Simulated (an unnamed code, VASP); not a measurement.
## Be4Se3 in VASP and in the unnamed code

```
CELL_PARAMETERS angstrom
4.94948 -0.00739 -0.00861
-0.00709 4.94792 0.00891
-0.00831 0.00884 4.94718
ATOMIC_POSITIONS crystal
Be 0.76799 0.77151 0.23155
Be 0.76850 0.23121 0.77167
Be 0.22903 0.23238 0.23210
Be 0.23595 0.76370 0.76365
Se 0.49999 0.00133 0.49997
Se 0.99839 0.49993 0.49989
Se 0.50016 0.49994 0.00117
```

Change from the starting cell: cell x1, atoms moved at random (sigma 0.1 Å) and cell strained at random (1.5 %), then relaxed without symmetry.

Alike in both runs: functional PBE; k mesh 4 × 4 × 4; occupations gaussian, width 0.1 eV; no spin polarisation.

The unnamed code relaxed the structure, and its values are those at the end. VASP's run is a single point on that final structure, the one shown.

|  | VASP | unnamed code |
| --- | --- | --- |
| version | VASP 6.6.1 | unnamed code |
| potentials or method | VASP PAW PBE potentials, release 64 (Be, Se) | scalar-relativistic, plane waves, PAW |
| plane-wave cutoff (eV) | 520 | 420 |
| valence electrons in the cell | 26 | 56 |

|  | VASP | unnamed code | unnamed code less VASP |
| --- | --- | --- | --- |
| gap on the k mesh at the Fermi level (eV) | 0.95 | 0.95 | +0.002 |
| least direct gap on the mesh (eV) | 0.95 | 0.96 | +0.002 |
| pressure (GPa) | 0.2 | 0.0 | -0.20 |
| rms of the force components (eV/Å) | 0.010 | 0.004 | -0.0067 |

With one functional, cell and mesh, what is left measures potentials, basis and numerics. VASP's potentials hold 26 valence electrons a cell and the unnamed code's 56, so a difference there can come from the potentials and not from the codes.

Run times:

|  | VASP | unnamed code |
| --- | --- | --- |
| wall time | not given | 69 s |
| run on | 1 core | 1 thread |
| processor | AMD EPYC 7R13 | Intel Xeon Platinum 8259CL (Skylake/Cascade Lake) |
| launch command | `mpirun -np 1 vasp_std > vasp.out` | `dft run input.yaml --threads 1 --pin off --max-ram 2560MiB --backend cpu --events-out ev --progress --plain --runs-dir out` |

Each time is that of a single run on a shared host, so it is rough. The unnamed code's time covers its whole relaxation, of 5 steps. The unnamed code was a development build.
